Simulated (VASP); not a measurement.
# BN in VASP: a series of runs

The runs below take BN through single point, with PBE.

Program: VASP 6.6.1. These are calculated values, not measurements. Logs are shortened: lines on timing, memory, paths and dates and some standing lists are left out, and cuts for length are marked.

## Step 1: The cell of the first run

The cell holds a slab with vacuum, 32 atoms: a = 10.040 Å, b = 10.040 Å, c = 11.000 Å, α = 90.00°, β = 90.00°, γ = 120.00°.

## Step 2: Single point, PBE

Input file INCAR:

```
SYSTEM = BN
  PREC = Accurate
  ENCUT = 520
  EDIFF = 1E-6
  ISMEAR = -1
  SIGMA = 0.05
  LREAL = Auto
  LASPH = .TRUE.
  NELM = 120
  ALGO = Normal
  ISIF = 2
  LWAVE = .FALSE.
  LCHARG = .TRUE.
  GGA = PE
  LELF = .TRUE.
  LVHAR = .TRUE.
  NBANDS = 86
  GGA_COMPAT = .FALSE.
  NELMDL = -8
```

Input file KPOINTS:

```
regular mesh
0
G
  1 1 1
  0 0 0
```

Input file POSCAR:

```
BN
1.0
   10.0400000000      0.0000000000      0.0000000000
   -5.0200000000      8.6948950000      0.0000000000
    0.0000000000      0.0000000000     11.0000000000
B N
16 16
Direct
    0.0058421769      0.0107879394      0.1045000000
    0.0079178322      0.2596006047      0.1046363636
    0.0000173588      0.5025247573      0.0891000000
   -0.0009594548      0.7459894570      0.0879727273
    0.2508569786     -0.0040828555      0.0600272727
    0.2500180173      0.2568288634      0.1026272727
    0.2415144050      0.5003395671      0.1081636364
    0.2537103054      0.7531775829      0.0711909091
    0.5045429173      0.0060380258      0.0615636364
    0.4995154736      0.2445687958      0.0726181818
    0.4947482190      0.4905522148      0.0906636364
    0.4989462300      0.7478526193      0.0889000000
    0.7520185046     -0.0123175726      0.0908363636
    0.7511979445      0.2455233789      0.0864272727
    0.7388111383      0.4903912008      0.1004000000
    0.7534253899      0.7503368356      0.1074727273
    0.1733182949      0.0974134823      0.1033000000
    0.1673089321      0.3409126850      0.1347272727
    0.1624554142      0.5980980794      0.1130272727
    0.1559296994      0.8313613908      0.0618363636
    0.4187438161      0.0899378313      0.0582363636
    0.4128041881      0.3262259061      0.0628545455
    0.4159346349      0.5920485526      0.1142909091
    0.4235168282      0.8411372420      0.0786363636
    0.6714952813      0.0820941483      0.0810727273
    0.6613350013      0.3219130306      0.0878909091
    0.6699905195      0.5821921944      0.0927272727
    0.6619392568      0.8192968403      0.1020090909
    0.9113355059      0.0820136413      0.1034181818
    0.9234375472      0.3306997957      0.0788818182
    0.9080154723      0.5721863231      0.0976181818
    0.9274606818      0.8349612042      0.1051909091
```

Potentials or basis: VASP PAW PBE potentials, release 64 (B, N).

The run is started by

```sh
$ cat potpaw_PBE.64/B/POTCAR potpaw_PBE.64/N/POTCAR > POTCAR
$ mpirun -np 1 vasp_gam > vasp.out
```

OUTCAR:

```text
SYSTEM = BN
   PREC = Accurate
   ENCUT = 520
   EDIFF = 1E-6
   ISMEAR = -1
   LREAL = Auto
   LASPH = .TRUE.
   NELM = 120
   ISIF = 2
   GGA = PE
   NELMDL = -8

 ion  position               nearest neighbor table
   1  0.006  0.011  0.105-  29 1.45  17 1.46  32 1.53
   2  0.008  0.260  0.105-  30 1.38  18 1.42  29 1.55
   3  0.000  0.503  0.089-  31 1.41  19 1.44  30 1.50
   4  0.999  0.746  0.088-  20 1.40  32 1.41  31 1.52
   5  0.251  0.996  0.060-  20 1.44  21 1.46  17 1.63
   6  0.250  0.257  0.103-  17 1.39  22 1.49  18 1.49
[... 24 lines left out ...]
  31  0.908  0.572  0.098-   3 1.41  15 1.47   4 1.52
  32  0.927  0.835  0.105-   4 1.41  16 1.51   1 1.53

  LATTYP: Found a hexagonal cell.
 ALAT       =    10.0400000000
 C/A-ratio  =     1.0956175299

  Lattice vectors:

 A1 = (  10.0400000000,   0.0000000000,   0.0000000000)
 A2 = (  -5.0200000000,   8.6948950000,   0.0000000000)
 A3 = (   0.0000000000,   0.0000000000,  11.0000000000)

Analysis of symmetry for initial positions (statically):
=====================================================================
 Subroutine PRICEL returns:
 Original cell was already a primitive cell.

 Routine SETGRP: Setting up the symmetry group for a
 hexagonal supercell.

 Subroutine GETGRP returns: Found  1 space group operations
 (whereof  1 operations were pure point group operations)
 out of a pool of 24 trial point group operations.

The static configuration has the point symmetry C_1 .

Analysis of symmetry for dynamics (positions and initial velocities):
=====================================================================
 Subroutine PRICEL returns:
 Original cell was already a primitive cell.

 Routine SETGRP: Setting up the symmetry group for a
 hexagonal supercell.

 Subroutine GETGRP returns: Found  1 space group operations
 (whereof  1 operations were pure point group operations)
 out of a pool of 24 trial point group operations.

The dynamic configuration has the point symmetry C_1 .

 Subroutine INISYM returns: Found  1 space group operations
 (whereof  1 operations are pure point group operations),
 and found     1 'primitive' translations

----------------------------------------------------------------------------------------

                                     Primitive cell
[... 129 lines left out ...]
   EDIFFG = 0.1E-04   stopping-criterion for IOM
   NSW    =      0    number of steps for IOM
   IBRION =     -1    ionic relax: 0-MD 1-quasi-New 2-CG
   NFREE  =      0    steps in history (QN), initial steepest desc. (CG)
   ISIF   =      2    stress and relaxation
   ISYM   =      2    0-nonsym 1-usesym 2-fastsym
   POTIM  = 0.5000    time-step for ionic-motion
   TEBEG  =    0.0;   TEEND  =   0.0 temperature during run
   PSTRESS=    0.0 pullay stress
   NELECT =     128.0000    total number of electrons
   NUPDOWN=      -1.0000    fix difference up-down
   EMIN   =  10.00;   EMAX   =-10.00  energy-range for DOS
   EFERMI =   0.00;   METHOD = LEGACY
   ISMEAR =    -1;   SIGMA  =   0.05  broadening in eV -4-tet -1-fermi 0-gaus
   EFERMI_NEDOS =   21; number of points for ismear=-14 and -15
   IALGO  =     38    algorithm
   IMIX   =      4    mixing-type and parameters
     AMIX     =   0.40;   BMIX     =  1.00
     AMIX_MAG =   1.60;   BMIX_MAG =  1.00
  volume/ion in A,a.u.               =      30.01       202.51
  Fermi-wavevector in a.u.,A,eV,Ry     =   0.836273  1.580326  9.515261  0.699352
  Thomas-Fermi vector in A             =   1.949970
   LORBIT       =      0    0 simple, 1 ext, 2 COOP (PROOUT), +10 PAW based schemes
   GGA     = PE    functional components
   LHFCALC =     F    Hartree Fock is set to
   AEXX    =    0.0000 exact exchange contribution
   IVDW    =     0    specifies the selected vdW correction
   LEPSILON=     F    determine dielectric tensor
   LRPA    =     F    only Hartree local field effects (RPA)
 non-spin polarized calculation
  energy-cutoff  :      520.00
  volume of cell :      960.26
 maximum number of plane-waves:     12900
 NGX is ok and might be reduce to    80
   NGX = 37   NGY = 37   NGZ = 41

 number of electron     128.0000006 magnetization

 Free energy of the ion-electron system (eV)
  ---------------------------------------------------
  ext. energy  EPLUGINS =         0.00000000
  ---------------------------------------------------
  free energy    TOTEN  =      -276.60959830 eV

  energy without entropy =     -276.60959830  energy(sigma->0) =     -276.60959830

 E-fermi :  -2.7899     XC(G=0):  -3.8232

 val. band max:       -4.0074909736   @ k =   0.0000   0.0000   0.0000
 cond. band min:       0.9489361251   @ k =   0.0000   0.0000   0.0000
 fundamental gap:      4.9564270987
 Fermi energy:        -2.7899073245

 k-point     1 :       0.0000    0.0000    0.0000
  band No.  band energies     occupation
      1     -20.9861      2.00000
      2     -20.1322      2.00000
      3     -20.0026      2.00000
      4     -19.8912      2.00000
      5     -19.7364      2.00000
      6     -19.6814      2.00000
[... 68 lines left out ...]
     75       2.6342      0.00000
     76       2.8678      0.00000
 [bands above 76 left out]

------------------------ aborting loop because EDIFF is reached ----------------------------------------

  FORCE on cell =-STRESS in cart. coord.  units (eV):
  Direction    XX          YY          ZZ          XY          YZ          ZX
  --------------------------------------------------------------------------------------
  -------------------------------------------------------------------------------------
  Total       -6.4344860     -1.1771884     -3.4415248      1.2848369     -3.0950680      2.4965401
  in kB      -10.7357825     -1.9641100     -5.7420999      2.1437189     -5.1640453      4.1654161
  external PRESSURE =      -6.1473308 kB  Pullay stress =       0.0000000 kB

 VOLUME and BASIS-vectors are now :
 -----------------------------------------------------------------------------
  energy-cutoff  :      520.00
  volume of cell :      960.26
      direct lattice vectors                 reciprocal lattice vectors
    10.040000000  0.000000000  0.000000000     0.099601594  0.057505007  0.000000000
    -5.020000000  8.694895000  0.000000000     0.000000000  0.115010014  0.000000000
     0.000000000  0.000000000 11.000000000     0.000000000  0.000000000  0.090909091

 POSITION                                       TOTAL-FORCE (eV/Angst)
 -----------------------------------------------------------------------------------
      0.00450      0.09380      1.14950         0.833338     -2.080623      0.386001
     -1.22370      2.25720      1.15100        -0.807498     -3.500568      0.325960
     -2.52250      4.36940      0.98010        -0.454398     -1.150766      0.968370
      6.28550      6.48630      0.96770        -1.415975     -1.538496      0.523843
     -2.48090      8.65940      0.66030        -2.477127      2.408083      2.113038
      1.22090      2.23310      1.12890         1.120592      0.653962     -0.381480
[... 24 lines left out ...]
      6.24410      4.97510      1.07380        -0.531588      1.966800     -0.353690
      5.12020      7.25990      1.15710        -3.646963      1.001801      0.179294
 -----------------------------------------------------------------------------------
    total drift:                               -0.003105     -0.001082      0.001591

  FREE ENERGIE OF THE ION-ELECTRON SYSTEM (eV)
  ---------------------------------------------------
  free  energy   TOTEN  =      -276.6095982988 eV

  energy  without entropy=     -276.6095982987  energy(sigma->0) =     -276.60959830
```

OSZICAR:

```text
N       E                     dE             d eps       ncg     rms          rms(c)
DAV:   1     0.127440350255E+04    0.12744E+04   -0.59279E+04   180   0.125E+03
DAV:   2    -0.101092790916E+03   -0.13755E+04   -0.13037E+04   248   0.301E+02
DAV:   3    -0.299492498681E+03   -0.19840E+03   -0.19670E+03   200   0.128E+02
[... 18 lines left out ...]
DAV:  22    -0.276609575881E+03   -0.58464E-04   -0.53226E-06   162   0.561E-03    0.117E-03
DAV:  23    -0.276609587074E+03   -0.11193E-04   -0.53137E-07   144   0.223E-03    0.663E-04
DAV:  24    -0.276609594679E+03   -0.76049E-05   -0.87299E-07   128   0.183E-03    0.358E-04
DAV:  25    -0.276609597620E+03   -0.29412E-05   -0.30989E-07   128   0.122E-03    0.243E-04
DAV:  26    -0.276609598299E+03   -0.67900E-06   -0.12102E-07   136   0.764E-04
   1 F= -.27660960E+03 E0= -.27660960E+03  d E =-.932659E-10
```

It took 2.5 min on 1 thread of Intel Xeon 6975P-C (Granite Rapids), shared host; peak memory 0.94 GiB.

Results:

- Free energy: -276.6096 eV
- Largest force: 5.615 eV/Å
- Band gap on the k mesh: 4.96 eV

Forces on the atoms (eV/Å):
```
B    0.833 -2.081  0.386
B   -0.807 -3.501  0.326
B   -0.454 -1.151  0.968
B   -1.416 -1.538  0.524
B   -2.477  2.408  2.113
B    1.121  0.654 -0.381
B    0.706  3.651  2.089
B   -1.449  1.203  1.525
B    0.819 -0.164  1.462
B   -1.186  2.340 -0.428
B   -0.087  2.678  0.045
B   -0.439  1.444  1.175
B   -2.946  1.218  0.438
B    1.128  0.374 -0.798
B    2.528  0.053 -1.157
B    2.119 -1.346 -0.724
N    0.604 -3.916 -1.334
N    1.213 -0.696 -1.762
N    3.146 -2.778 -2.027
N    4.654  0.982 -0.922
N    0.632 -5.199 -0.823
N   -1.152  2.736  2.016
N    0.223 -5.343 -1.713
N   -1.146 -1.396 -1.493
N   -0.296 -1.629 -0.551
N    0.233  1.900  0.551
N   -2.578 -1.130  0.796
N    0.211  3.521 -0.741
N    3.006  1.411  0.118
N   -2.564  2.325  0.496
N   -0.532  1.967 -0.354
N   -3.647  1.002  0.179
```

Caveat: the k points lie up to 0.72 Å⁻¹ apart; the atoms stand as in a frame of molecular dynamics.

## Step 3: Single point, PBE

Input file INCAR:

```
SYSTEM = BN
PREC = Accurate ; ENCUT = 520
EDIFF = 1E-6 ; ISMEAR = -1
SIGMA = 0.05 ; LREAL = Auto
LASPH = .TRUE. ; NELM = 120
ALGO = Normal ; ISIF = 2
LWAVE = .FALSE. ; LCHARG = .FALSE.
GGA = PE ; NBANDS = 86
GGA_COMPAT = .FALSE. ; NELMDL = -8
```

KPOINTS is that of step 2.

Input file POSCAR:

```
BN
1.0
   10.0400000000      0.0000000000      0.0000000000
   -5.0200000000      8.6948950000      0.0000000000
    0.0000000000      0.0000000000     11.0000000000
B N
16 16
Direct
   -0.0010055690      0.0114549974      0.0750363636
    0.0036508797      0.2518834327      0.0927363636
    0.0013549673      0.4897816477      0.0956636364
    0.0054884032      0.7475305912      0.0874909091
    0.2495617508     -0.0155378530      0.0702272727
    0.2459937948      0.2487206574      0.0628818182
    0.2547713396      0.4950606074      0.0646454545
    0.2399045050      0.7379962610      0.0973545455
    0.5052841787      0.0060265248      0.0927636364
    0.5060272725      0.2449828319      0.0916090909
    0.5003658812      0.4878034755      0.0895181818
    0.4917812702      0.7474270822      0.0981454545
    0.7458877007      0.0044048836      0.1059454545
    0.7440118576      0.2615097710      0.1141727273
    0.7549624062      0.5134507087      0.1001000000
    0.7588150689      0.7619528470      0.1047909091
    0.1628355233      0.0795754290      0.0519000000
    0.1641254700      0.3366573144      0.0585454545
    0.1695248099      0.5804440422      0.0997181818
    0.1649972195      0.8343171482      0.0888909091
    0.4191116702      0.0839803126      0.0778000000
    0.4138257129      0.3278705493      0.0770363636
    0.4160138122      0.5730834012      0.0964454545
    0.4158487065      0.8360998034      0.1116636364
    0.6694962546      0.0932156167      0.1021727273
    0.6749351706      0.3424998232      0.0844454545
    0.6720662963      0.5921405606      0.1094000000
    0.6592795645      0.8339376151      0.1125181818
    0.9094617060      0.0837042886      0.0983636364
    0.9105827703      0.3264444251      0.1264090909
    0.9206851942      0.5794779580      0.0853000000
    0.9185636717      0.8341791361      0.0827909091
```

Potentials or basis: VASP PAW PBE potentials, release 64 (B, N).

The run is started by

```sh
$ cat potpaw_PBE.64/B/POTCAR potpaw_PBE.64/N/POTCAR > POTCAR
$ mpirun -np 1 vasp_gam > vasp.out
```

It took 2.4 min on 1 thread of Intel Xeon 6975P-C (Granite Rapids), shared host; peak memory 0.93 GiB.

Results (log left out):

* Free energy: -276.6333 eV
* Largest force: 7.399 eV/Å
* Band gap on the k mesh: 4.78 eV

Forces on the atoms (eV/Å):
```
B    1.676 -3.595  0.092
B   -2.965 -0.634  0.709
B   -1.481  0.760  1.379
B   -3.496 -0.251 -0.642
B   -2.141  7.073 -0.378
B    1.193 -0.949 -0.574
B   -1.082  2.709  3.462
B    1.709  4.335  0.583
B   -0.219 -1.718  0.808
B   -2.656  2.097 -2.242
B   -0.642  3.763  1.088
B    1.818 -0.579  1.729
B   -0.442 -1.040  0.320
B    5.092 -2.841 -0.815
B    1.497 -1.598 -1.123
B   -2.212 -1.639 -0.218
N    0.576  0.755  0.997
N    0.719 -2.890 -0.087
N    0.282 -2.678 -1.958
N    2.585 -4.482  0.343
N    0.030 -1.684  0.362
N    1.481 -1.180  0.470
N   -0.671  1.351 -2.002
N   -1.162 -1.239 -1.740
N   -1.097 -0.618  0.398
N   -4.029  0.794  1.396
N   -0.507 -1.462 -0.413
N    1.552  1.124 -0.915
N    2.369  1.403 -0.689
N    1.871  2.312 -1.557
N   -0.115  1.086  0.740
N    0.470  1.513  0.477
```

Levels at points of the mesh, in eV from the valence-band top:
| k point | band 62 | band 63 | band 64 | band 65 | band 66 | band 67 |
| --- | --- | --- | --- | --- | --- | --- |
| (0.00, 0.00, 0.00) | -0.22 | -0.17 | 0.00 | 4.78 | 5.10 | 5.28 |

Caveat: the k points lie up to 0.72 Å⁻¹ apart; the atoms stand as in a frame of molecular dynamics.
